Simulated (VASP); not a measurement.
Write the native input for VASP 6.6.1 that does the following.

```yaml
Task: single point
Functional: r2SCAN
Potentials_or_basis: VASP PAW PBE potentials, release 64 (P)
Cutoff: 520 eV
k_mesh: 12 × 12 × 8
Occupations: gaussian, width 0.01 eV
Spin: no spin polarisation
Dipole_correction: no
Further_INCAR_settings: ALGO = Normal; EDIFF = 1e-06; NBANDS = 18
```

The system is P.

```xyz
4
Lattice="1.6498 -5.5080 0.0000 1.6498 5.5080 0.0000 0.0000 0.0000 4.5556" Properties=species:S:1:pos:R:3 pbc="T T T"
P     1.6498    4.4563    4.1526
P     1.6498   -1.0517    2.6807
P     1.6498   -4.4563    0.4029
P     1.6498    1.0517    1.8748
```

One way to write it, as run:

POSCAR

```
P
1.0
    1.6497776598     -5.5079500451      0.0000000000
    1.6497776598      5.5079500451      0.0000000000
    0.0000000000      0.0000000000      4.5555625239
P
4
Direct
    0.0954691687      0.9045308313      0.9115478029
    0.5954691687      0.4045308313      0.5884521971
    0.9045308313      0.0954691687      0.0884521971
    0.4045308313      0.5954691687      0.4115478029
```

INCAR.step1

```
SYSTEM = P
PREC = Accurate
ENCUT = 520
ISMEAR = 0
SIGMA = 0.01
LREAL = .FALSE.
LASPH = .TRUE.
NELM = 80
NBANDS = 18
GGA = PE
ALGO = Normal
EDIFF = 1E-4
LWAVE = .TRUE.
LCHARG = .FALSE.
```

INCAR.step2

```
SYSTEM = P
PREC = Accurate
ENCUT = 520
EDIFF = 1E-6
ISMEAR = 0
SIGMA = 0.01
LREAL = .FALSE.
LASPH = .TRUE.
NELM = 80
ALGO = Normal
ISIF = 2
LWAVE = .FALSE.
LCHARG = .TRUE.
METAGGA = R2SCAN
LMIXTAU = .TRUE.
LELF = .TRUE.
LVHAR = .TRUE.
NBANDS = 18
ISTART = 1
```

KPOINTS

```
Automatic mesh
0
G
  12 12 8
  0 0 0
```

Potentials or basis: VASP PAW PBE potentials, release 64 (P).

Run with:

```bash
$ cat potpaw_PBE.64/P/POTCAR > POTCAR
$ cp INCAR.step1 INCAR
$ mpirun -np 1 vasp_std > vasp.out
$ cp INCAR.step2 INCAR
$ mpirun -np 1 vasp_std > vasp.out
```

It gave:

The pressure is -0.6 GPa. The largest force is 0.100 eV/Å and the band gap on the k mesh is 0.27 eV.

Caveat: the PAW data sets were made with another functional, which shifts forces and pressure a little.

Run time: 11 min on 1 thread of Intel(R) Xeon(R) 6975P-C (Granite Rapids) (shared host), peak memory 0.44 GiB.
